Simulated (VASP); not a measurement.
Set up this calculation in VASP 6.6.1, as the native input.

```
Task                   : single point
Functional             : LDA
Potentials or basis    : VASP PAW LDA potentials, release 64 (Mg, Si)
Cutoff                 : 600 eV
k mesh                 : 6 × 7 × 6
Occupations            : methfessel-paxton, width 0.1 eV
Spin                   : no spin polarisation
Dipole correction      : no
Further INCAR settings : ALGO = Normal; EDIFF = 1e-06; NBANDS = 14
```

The structure of MgSi lies in POSCAR:

```
MgSi
1.0
    4.4447500000      0.0000000000      0.0000000000
    0.0000000000      3.6176700000      0.0000000000
   -1.8315000000      0.0000000000      4.7911300000
Mg Si
2 2
Direct
    0.6594200000      0.7500000000      0.2834800000
    0.3405800000      0.2500000000      0.7165200000
    0.1234600000      0.2500000000      0.1531400000
    0.8765400000      0.7500000000      0.8468600000
```

One way to write it, as run:

INCAR

```
SYSTEM = MgSi
PREC = Accurate
ENCUT = 600
EDIFF = 1E-6
ISMEAR = 1
SIGMA = 0.1
LREAL = .False.
LASPH = .True.
NELM = 120
ALGO = Normal
ISIF = 2
LWAVE = .False.
LCHARG = .False.
GGA = CA
NBANDS = 14
GGA_COMPAT = .False.
```

KPOINTS

```
regular mesh
0
Gamma
  6 7 6
  0 0 0
```

Potentials or basis: VASP PAW LDA potentials, release 64 (Mg, Si).

Command:

```console
$ cat potpaw_LDA.64/Mg/POTCAR potpaw_LDA.64/Si/POTCAR > POTCAR
$ mpirun -np 1 vasp_std > vasp.out
```

It gave:

```json
{
  "Pressure": "-3.2 GPa",
  "Largest force": "0.086 eV/Å",
  "Band gap on the k mesh": "zero (band 6 reaches 6.06 eV, above the bottom of band 7 at 4.08 eV)"
}
```

Run time: 98 s on 1 thread of Intel Xeon 8259CL, with other jobs on the host, peak memory 0.24 GiB.
